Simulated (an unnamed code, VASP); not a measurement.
## One calculation of GaSb, two programs

```
CELL_PARAMETERS angstrom
-0.02455 3.03739 3.03739
3.03739 -0.02455 3.03739
3.03739 3.03739 -0.02455
ATOMIC_POSITIONS crystal
Ga 0.99937 0.99937 0.99937
Sb 0.25063 0.25063 0.25063
```

Alike in both runs: task single point; functional PBEsol; k mesh 12 × 12 × 12; occupations gaussian, width 0.01 eV; no spin polarisation.

|  | VASP | unnamed code |
| --- | --- | --- |
| version | VASP 6.6.1 | unnamed code |
| potentials or method | VASP PAW PBE potentials, release 64 (Ga_d, Sb), cutoff 500 eV | scalar-relativistic, plane waves, PAW |
| valence electrons in the cell | 18 | 28 |

```tsv
	VASP	unnamed code	unnamed code less VASP
gap on the k mesh at the Fermi level (eV)	0.07	0.07	+0.004
least direct gap on the mesh (eV)	0.07	0.07	+0.004
```

VASP's potentials were made for PBE, not for PBEsol. VASP's potentials hold 18 valence electrons a cell and the unnamed code's 28, so a difference there can come from the potentials and not from the codes.

Neither program's run includes spin-orbit coupling.

Cost of the runs:

- unnamed code: 2.9 s of wall time on 4 threads of an Intel Xeon 6975P-C (Granite Rapids), started by `dft run input.yaml --threads 4 --pin off --max-ram 8192MiB --backend cpu --events-out ev --progress --plain --runs-dir out`.

Each time is that of a single run on a shared host, so it is rough. A time includes anything else that the run computed. The unnamed code was a development build. These times show the scale of the cost.
